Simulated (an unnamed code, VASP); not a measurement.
**HfSi2N2: VASP beside the unnamed code**

```xyz
5
Lattice="0.0000 3.4204 3.8057 2.2946 0.0000 3.8057 2.2946 3.4204 0.0000" Properties=species:S:1:pos:R:3 pbc="T T T"
Hf    0.0000    0.0000    0.0000
Si    3.4419    5.1306    5.7085
Si    1.1473    1.7102    1.9028
N     2.2946    3.4204    2.4601
N     2.2946    3.4204    5.1512
```

Change from the starting cell: species swapped into the SrFe2As2 type (Fmmm, No. 69).

Alike in both runs: functional PBE; k mesh 12 × 12 × 12; occupations gaussian, width 0.1 eV; no spin polarisation.

The unnamed code relaxed the structure, and its values are those at the end. VASP's run is a single point on that final structure, the one shown.

```csv
,VASP,unnamed code
version,VASP 6.6.1,unnamed code
potentials or method,"VASP PAW PBE potentials, release 64 (Hf_pv, Si, N)","scalar-relativistic, plane waves, PAW"
plane-wave cutoff (eV),520,420
valence electrons in the cell,28,44
```

VASP gave:

| Property | Result |
| --- | --- |
| gap on the k mesh at the Fermi level (eV) | none |
| pressure (GPa) | -0.6 |
| rms of the force components (eV/Å) | 0.004 |

Which values does the unnamed code return?

gap on the k mesh at the Fermi level (eV): none; pressure (GPa): 0.0; rms of the force components (eV/Å): 0.000.

A gap of «none» marks a metal or a gap that the smearing closes. VASP's potentials hold 28 valence electrons a cell and the unnamed code's 44, so a difference there can come from the potentials and not from the codes.

Neither program's run includes spin-orbit coupling.

Time and hardware:

- unnamed code: 5.2 min of wall time on 1 thread of an Intel Xeon at 2.5 GHz (Skylake/Cascade Lake), started by `dft run input.yaml --threads 1 --pin off --max-ram 2560MiB --backend cpu --events-out ev --progress --plain --runs-dir out`.

Each time is that of a single run on a host shared with other jobs, which can slow it. The unnamed code's time covers its whole relaxation, of 6 steps. The unnamed code was a development build. These times show the scale of the cost.
